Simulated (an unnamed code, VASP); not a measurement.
Two plane-wave programs on ZnS

Contents of POSCAR:

```
ZnS
1.0
    3.8257553571      0.0000000000      0.0000000000
   -1.9128776786      3.3132013279      0.0000000000
    0.0000000000      0.0000000000      6.2457351519
Zn S
2 2
Direct
    0.3333333333      0.6666666667      0.0053880718
    0.6666666667      0.3333333333      0.5053880718
    0.3333333333      0.6666666667      0.3796119282
    0.6666666667      0.3333333333      0.8796119282
```

INCAR.step1

```
SYSTEM = ZnS
ALGO = Normal
EDIFF = 1E-4
ENCUT = 520
GGA = PE
ISMEAR = 0
LASPH = .True.
LCHARG = .False.
LREAL = .False.
LWAVE = .True.
NBANDS = 26
NELM = 80
PREC = Accurate
SIGMA = 0.05
```

Contents of INCAR.step2:

```
SYSTEM = ZnS
ALGO = Normal
EDIFF = 1E-6
ENCUT = 520
ISIF = 2
ISMEAR = 0
ISTART = 1
LASPH = .True.
LCHARG = .True.
LELF = .True.
LMIXTAU = .True.
LREAL = .False.
LVHAR = .True.
LWAVE = .False.
METAGGA = R2SCAN
NBANDS = 26
NELM = 80
PREC = Accurate
SIGMA = 0.05
```

The input KPOINTS:

```
k-points
0
Gamma
  6 6 4
  0 0 0
```

Input for the unnamed code:

```yaml
crystal:
  lattice:
    - [3.8257553571, 0.0, 0.0]
    - [-1.9128776786, 3.3132013279, 0.0]
    - [0.0, 0.0, 6.2457351519]
  atoms:
    - { symbol: Zn, position: [0.3333333333, 0.6666666667, 0.0053880718] }
    - { symbol: Zn, position: [0.6666666667, 0.3333333333, 0.5053880718] }
    - { symbol: S, position: [0.3333333333, 0.6666666667, 0.3796119282] }
    - { symbol: S, position: [0.6666666667, 0.3333333333, 0.8796119282] }
basis:
  ecutwfc: 500
kpoints:
  mp_grid: { grid: [6, 6, 4] }
hamiltonian:
  xc: r2scan
scf:
  occupations: { method: gaussian, width: 0.05 }
output:
  forces: true
  stress: true
  eigenvalues: true
```

Change from the starting cell: strain +0.0050 x Voigt [1, 1, 0, 0, 0, 0], atoms carried along.

Alike in both runs: task single point; functional r2SCAN; k mesh 6 × 6 × 4; occupations gaussian, width 0.05 eV; no spin polarisation.

```csv
,VASP,unnamed code
version,VASP 6.6.1,unnamed code
potentials or method,"VASP PAW PBE potentials, release 64 (Zn, S)","scalar-relativistic, plane waves, PAW"
plane-wave cutoff (eV),520,500
valence electrons in the cell,36,36
```

```csv
,VASP,unnamed code,unnamed code less VASP
gap on the k mesh at the Fermi level (eV),2.75,2.74,-0.009
least direct gap on the mesh (eV),2.75,2.74,-0.009
pressure (GPa),-0.7,-0.8,-0.06
"traceless stress, the component that is largest in VASP (GPa)",0.46,0.46,+0.001
rms of the force components (eV/Å),0.017,0.019,+0.0022
```

VASP's potentials were made for PBE, not for r2SCAN. Atom by atom the forces differ by 0.002 eV/Å (rms over components). With one functional, cell and mesh, what is left measures potentials, basis and numerics.

How long it took:

- unnamed code: 7.2 s of wall time on 1 thread of an Intel Xeon at 2.7 GHz, started by `dft run input.yaml --threads 1 --pin off --max-ram 2560MiB --backend cpu --events-out ev --progress --plain --runs-dir out`.

Each time is that of a single run on a host shared with other jobs, which can slow it. A time includes anything else that the run computed. The unnamed code was a development build.
